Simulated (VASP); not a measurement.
## MgO2: single point with r2SCAN

The system is MgO2.

```
CELL_PARAMETERS angstrom
4.99022 0.00000 0.00000
0.00000 4.99022 0.00000
0.00000 0.00000 4.99022
ATOMIC_POSITIONS crystal
Mg 0.00000 0.50000 0.50000
Mg 0.50000 0.50000 0.00000
Mg 0.50000 0.00000 0.50000
Mg 0.00000 0.00000 0.00000
O 0.41289 0.08711 0.91289
O 0.08711 0.91289 0.41289
O 0.91289 0.41289 0.08711
O 0.58711 0.58711 0.58711
O 0.41289 0.41289 0.41289
O 0.08711 0.58711 0.91289
O 0.91289 0.08711 0.58711
O 0.58711 0.91289 0.08711
```

- Program: VASP 6.6.1
- Task: single point
- Functional: r2SCAN
- Potentials or basis: VASP PAW PBE potentials, release 64 (Mg, O)
- Cutoff: 520 eV
- k mesh: 6 × 6 × 6
- Occupations: gaussian, width 0.02 eV
- Spin: no spin polarisation
- Dipole correction: no
- Further INCAR settings: ALGO = Normal; EDIFF = 1e-06; NBANDS = 40

| Quantity | Value |
| --- | --- |
| Pressure | -11.4 GPa |
| Largest force | 0.250 eV/Å |
| Band gap on the k mesh | 4.35 eV (least direct gap 4.45 eV) |

Forces on the atoms (eV/Å):
```
Mg   0.000  0.000  0.000
Mg   0.000  0.000  0.000
Mg   0.000  0.000  0.000
Mg   0.000  0.000  0.000
O   -0.145  0.145 -0.145
O    0.145 -0.145 -0.145
O   -0.145 -0.145  0.145
O    0.145  0.145  0.145
O   -0.145 -0.145 -0.145
O    0.145  0.145 -0.145
O   -0.145  0.145  0.145
O    0.145 -0.145  0.145
```

Levels at points of the mesh, in eV from the valence-band top:
| k point | band 25 | band 26 | band 27 | band 28 | band 29 | band 30 | band 31 | band 32 |
| --- | --- | --- | --- | --- | --- | --- | --- | --- |
| (0.00, 0.00, 0.00) | -0.42 | -0.42 | 0.00 | 0.00 | 5.01 | 5.01 | 5.01 | 5.17 |
| (0.50, 0.00, 0.00) | -0.63 | -0.63 | -0.11 | -0.11 | 4.40 | 4.40 | 4.95 | 4.95 |
| (0.50, 0.50, 0.00) | -0.47 | -0.47 | -0.47 | -0.47 | 4.67 | 4.67 | 4.67 | 4.67 |
| (0.50, 0.50, 0.50) | -0.51 | -0.51 | -0.51 | -0.51 | 4.99 | 4.99 | 4.99 | 4.99 |

It took 5.2 min on 1 thread of Intel(R) Xeon(R) Platinum 8488C (Sapphire Rapids), with other jobs on the host, peak memory 0.3 GiB.

Caveat: the cell stands under tension; the PAW data sets were made with another functional, which shifts forces and pressure a little. A k mesh can miss the band edges.
